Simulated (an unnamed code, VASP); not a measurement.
## BaIrO3 in VASP and in the unnamed code

```
Ba Ir O
1.0
     4.10090    0.00000    0.00000
     0.00000    4.10090    0.00000
     0.00000    0.00000    4.10090
Ba Ir O
1 1 3
Direct
  0.50000 0.50000 0.50000
  0.00000 0.00000 0.00000
  0.50000 0.00000 0.00000
  0.00000 0.50488 0.00000
  0.00000 0.00000 0.50000
```

Alike in both runs: task single point; functional LDA; k mesh 6 × 6 × 6; no spin polarisation.

```csv
,VASP,unnamed code
version,VASP 6.6.1,unnamed code
potentials or method,"VASP PAW LDA potentials, release 64 (Ba_sv, Ir, O), cutoff 520 eV","plane waves, PAW"
occupations,"fermi-dirac, width 0.1 eV",fermi-dirac
valence electrons in the cell,37,45
```

```csv
,VASP,unnamed code,unnamed code less VASP
rms of the force components (eV/Å),0.075,0.064,-0.0115
```

LDA's correlation is that of Perdew and Zunger in VASP and of Perdew and Wang (1992) in the unnamed code. Atom by atom the forces differ by 0.012 eV/Å (rms over components). VASP's potentials hold 37 valence electrons a cell and the unnamed code's 45, so a difference there can come from the potentials and not from the codes.

Neither program's run includes spin-orbit coupling.
